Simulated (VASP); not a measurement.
Set up this calculation in VASP 6.6.1, as the native input.

| Item | Value |
| --- | --- |
| Task | single point |
| Functional | PBEsol |
| Potentials or basis | VASP PAW PBE potentials, release 64 (Al, Ga_d, As) |
| Cutoff | 500 eV |
| k mesh | 12 × 12 × 12 |
| Occupations | gaussian, width 0.05 eV |
| Spin | no spin polarisation |
| Dipole correction | no |
| Further INCAR settings | ALGO = Normal; EDIFF = 1e-06; NBANDS = 21 |

The structure of AlGaAs2 lies in POSCAR:

```
AlGaAs2
1.0
    2.0042694193      1.1571654887      6.5443087518
   -2.0042694193      1.1571654887      6.5443087518
    0.0000000000     -2.3143309775      6.5443087518
Al Ga As
1 1 2
Direct
    0.9997717125      0.9997717125      0.9997717125
    0.5086248598      0.5086248598      0.5086248598
    0.1250009007      0.1250009007      0.1250009007
    0.6250943652      0.6250943652      0.6250943652
```

This cell differs from its parent crystal: atom 2 (Ga) moved +0.167 Å towards its neighbour atom 4 (As) at 2.453 Å.

The input as run:

INCAR

```
SYSTEM = AlGaAs2
PREC = Accurate ; ENCUT = 500
EDIFF = 1E-6 ; ISMEAR = 0
SIGMA = 0.05 ; LREAL = .False.
LASPH = .True. ; NELM = 120
ALGO = Normal ; ISIF = 2
LWAVE = .False. ; LCHARG = .False.
GGA = PS ; NBANDS = 21
GGA_COMPAT = .False.
```

KPOINTS

```
Automatic mesh
0
Gamma
  12 12 12
  0 0 0
```

Potentials or basis: VASP PAW PBE potentials, release 64 (Al, Ga_d, As).

Command:

```console
$ cat potpaw_PBE.64/Al/POTCAR potpaw_PBE.64/Ga_d/POTCAR potpaw_PBE.64/As/POTCAR > POTCAR
$ mpirun -np 1 vasp_std > vasp.out
```

It gave:

| Item | Value |
| --- | --- |
| Pressure | 0.7 GPa |
| Largest force | 2.263 eV/Å |
| Band gap on the k mesh | 0.78 eV |

Caveat: the cell differs from its parent crystal (atom 2 (Ga) moved +0.167 Å towards its neighbour atom 4 (As) at 2.453 Å); semilocal functionals underestimate gaps, and a narrow one can read as zero; the PAW data sets were made with another functional, which shifts forces and pressure a little.

Run time: 23 min on 1 thread of Oxide Virtual Turin-like Processor, on a shared host, peak memory 0.63 GiB.
